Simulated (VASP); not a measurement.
# K (Im-3m) in VASP: relaxation of cell and atoms with PBEsol

Aim: the relaxation of cell and atoms of K with PBEsol.

Program: VASP 6.6.1. These are calculated values, not measurements. Logs are shortened: lines on timing, memory, paths and dates and some standing lists are left out, and cuts for length are marked.

## 1. The cell of the first run

Symmetry: Im-3m, No. 229, cubic system. Conventional cell: a = 5.225 Å, b = 5.225 Å, c = 5.225 Å, α = 90.00°, β = 90.00°, γ = 90.00°.

## 2. Relaxation of cell and atoms, PBEsol

The input, INCAR:

```
ALGO = Normal ; EDIFF = 1E-7
EDIFFG = -0.005 ; ENCUT = 500
GGA = PS ; GGA_COMPAT = False
IBRION = 2 ; ISIF = 3
ISMEAR = -1 ; LASPH = True
LCHARG = False ; LREAL = False
LWAVE = False ; NELM = 120
NELMIN = 4 ; NSW = 60
PREC = Accurate ; SIGMA = 0.1
```

The input, KPOINTS:

```
k-points
0
Gamma
  12 12 12
```

The input, POSCAR:

```
K
1.0
   -2.6125014308      2.6125014308      2.6125014308
    2.6125014308     -2.6125014308      2.6125014308
    2.6125014308      2.6125014308     -2.6125014308
K
1
Direct
    0.0000000000      0.0000000000      0.0000000000
```

Potentials or basis: VASP PAW PBE potentials, release 64 (K_sv).

On the command line:

```bash
cat potpaw_PBE.64/K_sv/POTCAR > POTCAR
mpirun -np 1 vasp_std > vasp.out
```

OUTCAR:

```text
EDIFF = 1E-7
   EDIFFG = -0.005
   ENCUT = 500
   GGA = PS
   IBRION = 2
   ISIF = 3
   ISMEAR = -1
   LASPH = True
   LREAL = False
   NELM = 120
   NELMIN = 4
   NSW = 60
   PREC = Accurate

 ion  position               nearest neighbor table
   1  0.000  0.000  0.000-

  LATTYP: Found a body centered cubic cell.
 ALAT       =     5.2250028616

  Lattice vectors:

 A1 = (  -2.6125014308,   2.6125014308,   2.6125014308)
 A2 = (   2.6125014308,  -2.6125014308,   2.6125014308)
 A3 = (   2.6125014308,   2.6125014308,  -2.6125014308)

Analysis of symmetry for initial positions (statically):
=====================================================================
 Subroutine PRICEL returns:
 Original cell was already a primitive cell.

 Routine SETGRP: Setting up the symmetry group for a
 body centered cubic supercell.

 Subroutine GETGRP returns: Found 48 space group operations
 (whereof 48 operations were pure point group operations)
 out of a pool of 48 trial point group operations.

The static configuration has the point symmetry O_h .

Analysis of symmetry for dynamics (positions and initial velocities):
=====================================================================
 Subroutine PRICEL returns:
 Original cell was already a primitive cell.

 Routine SETGRP: Setting up the symmetry group for a
 body centered cubic supercell.

 Subroutine GETGRP returns: Found 48 space group operations
 (whereof 48 operations were pure point group operations)
 out of a pool of 48 trial point group operations.

The dynamic configuration has the point symmetry O_h .

 Subroutine INISYM returns: Found 48 space group operations
 (whereof 48 operations are pure point group operations),
 and found     1 'primitive' translations

----------------------------------------------------------------------------------------

                                     Primitive cell

  volume of cell :      71.3230

  direct lattice vectors                    reciprocal lattice vectors
    -2.612501431  2.612501431  2.612501431     0.000000000  0.191387455  0.191387455
     2.612501431 -2.612501431  2.612501431     0.191387455  0.000000000  0.191387455
     2.612501431  2.612501431 -2.612501431     0.191387455  0.191387455  0.000000000

  length of vectors
     4.524985213  4.524985213  4.524985213     0.270662735  0.270662735  0.270662735

  position of ions in fractional coordinates (direct lattice)
     0.000000000  0.000000000  0.000000000

  ion indices of the primitive-cell ions
   primitive index   ion index
                 1           1

----------------------------------------------------------------------------------------

 KPOINTS: k-points

Automatic generation of k-mesh.
 Grid dimensions read from file:
 generate k-points for:   12   12   12

 Generating k-lattice:

  Cartesian coordinates                     Fractional coordinates (reciprocal lattice)
     0.000000000  0.015948955  0.015948955     0.083333333  0.000000000  0.000000000
     0.015948955  0.000000000  0.015948955     0.000000000  0.083333333  0.000000000
     0.015948955  0.015948955  0.000000000     0.000000000  0.000000000  0.083333333

  Length of vectors
     0.022555228  0.022555228  0.022555228

  Shift w.r.t. Gamma in fractional coordinates (k-lattice)
     0.000000000  0.000000000  0.000000000

 Subroutine IBZKPT returns following result:
 ===========================================

 Found     72 irreducible k-points:

 Following reciprocal coordinates:
            Coordinates               Weight
  0.000000  0.000000  0.000000      1.000000
  0.083333  0.000000  0.000000     12.000000
  0.166667  0.000000  0.000000     12.000000
  0.250000  0.000000  0.000000     12.000000
  0.333333  0.000000  0.000000     12.000000
  0.416667  0.000000  0.000000     12.000000
[... 16 lines left out ...]
  0.333333  0.083333  0.083333     24.000000
  0.416667  0.083333  0.083333     12.000000
 [... further k-points ...]
   k-points           NKPTS =     72   k-points in BZ     NKDIM =     72   number of bands    NBANDS=      8
   number of dos      NEDOS =    301   number of ions     NIONS =      1
   total plane-waves  NPLWV =  46656
   dimension x,y,z NGX =    36 NGY =   36 NGZ =   36
   dimension x,y,z NGXF=    72 NGYF=   72 NGZF=   72
   ions per type =               1
   NGX,Y,Z   is equivalent  to a cutoff of  13.23, 13.23, 13.23 a.u.
   NGXF,Y,Z  is equivalent  to a cutoff of  26.45, 26.45, 26.45 a.u.
 SYSTEM =  unknown system
   PREC   = accura    normal or accurate (medium, high low for compatibility)
   ISTART =      0    job   : 0-new  1-cont  2-samecut
   ICHARG =      2    charge: 1-file 2-atom 10-const
   ISPIN  =      1    spin polarized calculation?
   LNONCOLLINEAR =      F non collinear calculations
   LSORBIT =      F    spin-orbit coupling
   LASPH  =      T    aspherical Exc in radial PAW
   ENCUT  =  500.0 eV  36.75 Ry    6.06 a.u.   8.25  8.25  8.25*2*pi/ulx,y,z
   NELM   =    120;   NELMIN=  4; NELMDL= -5     # of ELM steps
   EDIFF  = 0.1E-06   stopping-criterion for ELM
   LREAL  =      F    real-space projection
   EDIFFG = -.5E-02   stopping-criterion for IOM
   NSW    =     60    number of steps for IOM
   IBRION =      2    ionic relax: 0-MD 1-quasi-New 2-CG
   NFREE  =      1    steps in history (QN), initial steepest desc. (CG)
   ISIF   =      3    stress and relaxation
   ISYM   =      2    0-nonsym 1-usesym 2-fastsym
   POTIM  = 0.5000    time-step for ionic-motion
   TEBEG  =    0.0;   TEEND  =   0.0 temperature during run
   PSTRESS=    0.0 pullay stress
   NELECT =       9.0000    total number of electrons
   NUPDOWN=      -1.0000    fix difference up-down
   EMIN   =  10.00;   EMAX   =-10.00  energy-range for DOS
   EFERMI =   0.00;   METHOD = LEGACY
   ISMEAR =    -1;   SIGMA  =   0.10  broadening in eV -4-tet -1-fermi 0-gaus
   EFERMI_NEDOS =   21; number of points for ismear=-14 and -15
   IALGO  =     38    algorithm
   IMIX   =      4    mixing-type and parameters
     AMIX     =   0.40;   BMIX     =  1.00
     AMIX_MAG =   1.60;   BMIX_MAG =  1.00
  volume/ion in A,a.u.               =      71.32       481.31
  Fermi-wavevector in a.u.,A,eV,Ry     =   0.821131  1.551713  9.173812  0.674256
  Thomas-Fermi vector in A             =   1.932236
   LORBIT       =      0    0 simple, 1 ext, 2 COOP (PROOUT), +10 PAW based schemes
   GGA     = PS    functional components
   LHFCALC =     F    Hartree Fock is set to
   AEXX    =    0.0000 exact exchange contribution
   IVDW    =     0    specifies the selected vdW correction
   LEPSILON=     F    determine dielectric tensor
   LRPA    =     F    only Hartree local field effects (RPA)
 conjugate gradient relaxation of ions
 non-spin polarized calculation
  energy-cutoff  :      500.00
  volume of cell :       71.32
 maximum number of plane-waves:      1865
 NGX is ok and might be reduce to    36

--------------------------------------- Ionic step        1  -------------------------------------------

 number of electron       9.0000000 magnetization

 Free energy of the ion-electron system (eV)
  ---------------------------------------------------
  ext. energy  EPLUGINS =         0.00000000
  ---------------------------------------------------
  free energy    TOTEN  =        -1.14576948 eV

  energy without entropy =       -1.11995067  energy(sigma->0) =       -1.13286007

------------------------ aborting loop because EDIFF is reached ----------------------------------------

  FORCE on cell =-STRESS in cart. coord.  units (eV):
  Direction    XX          YY          ZZ          XY          YZ          ZX
  --------------------------------------------------------------------------------------
  -------------------------------------------------------------------------------------
  Total       -0.0091491     -0.0091491     -0.0091491     -0.0000000      0.0000000     -0.0000000
  in kB       -0.2055233     -0.2055233     -0.2055233     -0.0000000      0.0000000     -0.0000000
  external PRESSURE =      -0.2055233 kB  Pullay stress =       0.0000000 kB

 VOLUME and BASIS-vectors are now :
 -----------------------------------------------------------------------------
  energy-cutoff  :      500.00
  volume of cell :       71.32
      direct lattice vectors                 reciprocal lattice vectors
    -2.612501431  2.612501431  2.612501431     0.000000000  0.191387455  0.191387455
     2.612501431 -2.612501431  2.612501431     0.191387455  0.000000000  0.191387455
     2.612501431  2.612501431 -2.612501431     0.191387455  0.191387455  0.000000000
[... 36 lines left out ...]
 POSITION                                       TOTAL-FORCE (eV/Angst)
 -----------------------------------------------------------------------------------
      0.00000      0.00000      0.00000        -0.000000     -0.000000     -0.000000
 -----------------------------------------------------------------------------------
    total drift:                               -0.000000      0.000000      0.000000

  FREE ENERGIE OF THE ION-ELECTRON SYSTEM (eV)
  ---------------------------------------------------
  free  energy   TOTEN  =        -1.1457802812 eV

  energy  without entropy=       -1.1199745442  energy(sigma->0) =       -1.13287741

--------------------------------------- Ionic step        3  -------------------------------------------

 number of electron       9.0000000 magnetization

 Free energy of the ion-electron system (eV)
  ---------------------------------------------------
  ext. energy  EPLUGINS =         0.00000000
  ---------------------------------------------------
  free energy    TOTEN  =        -1.14579553 eV

  energy without entropy =       -1.12002880  energy(sigma->0) =       -1.13291217

 E-fermi :  -0.0932     XC(G=0):  -5.7868

 val. band max:       -0.1237151398   @ k =   0.2500   0.2500   0.0000
 cond. band min:      -0.0572984687   @ k =   0.3333   0.1667   0.0000
 fundamental gap:      0.0664166711
 Fermi energy:        -0.0932083720

 k-point     1 :       0.0000    0.0000    0.0000
  band No.  band energies     occupation
      1     -32.0593      2.00000
      2     -15.5664      2.00000
      3     -15.5664      2.00000
      4     -15.5664      2.00000
      5      -2.2992      2.00000
      6       4.2419      0.00000
      7       4.2419      0.00000
      8       4.2419      0.00000

 k-point     2 :       0.0833    0.0000    0.0000
  band No.  band energies     occupation
      1     -32.0590      2.00000
      2     -15.5717      2.00000
      3     -15.5681      2.00000
      4     -15.5663      2.00000
      5      -2.2102      2.00000
      6       4.1110      0.00000
      7       4.1258      0.00000
      8       4.3140      0.00000
[... 221 lines left out ...]
 k-point    23 :       0.3333    0.0833    0.0833
  band No.  band energies     occupation
      1     -32.0546      2.00000
      2     -15.6355      2.00000
      3     -15.5928      2.00000
      4     -15.5712      2.00000
      5      -0.1304      1.18369
      6       1.3865      0.00000
      7       2.7472      0.00000
      8       4.7319      0.00000

 k-point    24 :       0.4167    0.0833    0.0833
  band No.  band energies     occupation
      1     -32.0543      2.00000
      2     -15.6389      2.00000
      3     -15.5955      2.00000
      4     -15.5713      2.00000
      5       0.5325      0.00382
      6       0.6995      0.00072
      7       2.6971      0.00000
      8       4.6243      0.00000

 [... further k-points ...]
[... 5 lines left out ...]
  --------------------------------------------------------------------------------------
  -------------------------------------------------------------------------------------
  Total       -0.0003485     -0.0003485     -0.0003485      0.0000000     -0.0000000      0.0000000
  in kB       -0.0078708     -0.0078708     -0.0078708      0.0000000     -0.0000000      0.0000000
  external PRESSURE =      -0.0078708 kB  Pullay stress =       0.0000000 kB

 VOLUME and BASIS-vectors are now :
 -----------------------------------------------------------------------------
  energy-cutoff  :      500.00
  volume of cell :       70.95
      direct lattice vectors                 reciprocal lattice vectors
    -2.607889023  2.607889023  2.607889023     0.000000000  0.191725950  0.191725950
     2.607889023 -2.607889023  2.607889023     0.191725950  0.000000000  0.191725950
     2.607889023  2.607889023 -2.607889023     0.191725950  0.191725950  0.000000000

 POSITION                                       TOTAL-FORCE (eV/Angst)
 -----------------------------------------------------------------------------------
      0.00000      0.00000      0.00000         0.000000     -0.000000      0.000000
 -----------------------------------------------------------------------------------
    total drift:                               -0.000000      0.000000      0.000000

  FREE ENERGIE OF THE ION-ELECTRON SYSTEM (eV)
  ---------------------------------------------------
  free  energy   TOTEN  =        -1.1457955334 eV

  energy  without entropy=       -1.1200288009  energy(sigma->0) =       -1.13291217

 reached required accuracy - stopping structural energy minimisation
```

It took 40 s on 1 thread of Intel Xeon 8481C, shared host; peak memory 0.23 GiB.

What came out:

| Item | Value |
| --- | --- |
| Free energy | -1.1458 eV |
| Relaxed volume | 70.95 Å³/atom |
| Relaxed cell | a = 4.517 Å, b = 4.517 Å, c = 4.517 Å, α = 109.47°, β = 109.47°, γ = 109.47° |
| Space group after relaxing (to 0.1 Å) | Im-3m (No. 229) |
| Energy gained by relaxing | 0.0 meV/atom |
| Ionic steps | 3 |
| Pressure after relaxing | 0.0 GPa |
| Band gap on the k mesh | zero (an odd number of electrons rules out a gap without spin polarisation) |

Final structure:
```yaml
crystal:
  lattice:
    - [-2.60789, 2.60789, 2.60789]
    - [2.60789, -2.60789, 2.60789]
    - [2.60789, 2.60789, -2.60789]
  atoms:
    - { symbol: K, position: [0.00000, 0.00000, 0.00000] }
```

Caveat: the PAW data sets were made with another functional, which shifts forces and pressure a little.

The gap in the log of VASP goes by the Fermi energy; the results here count the filled bands.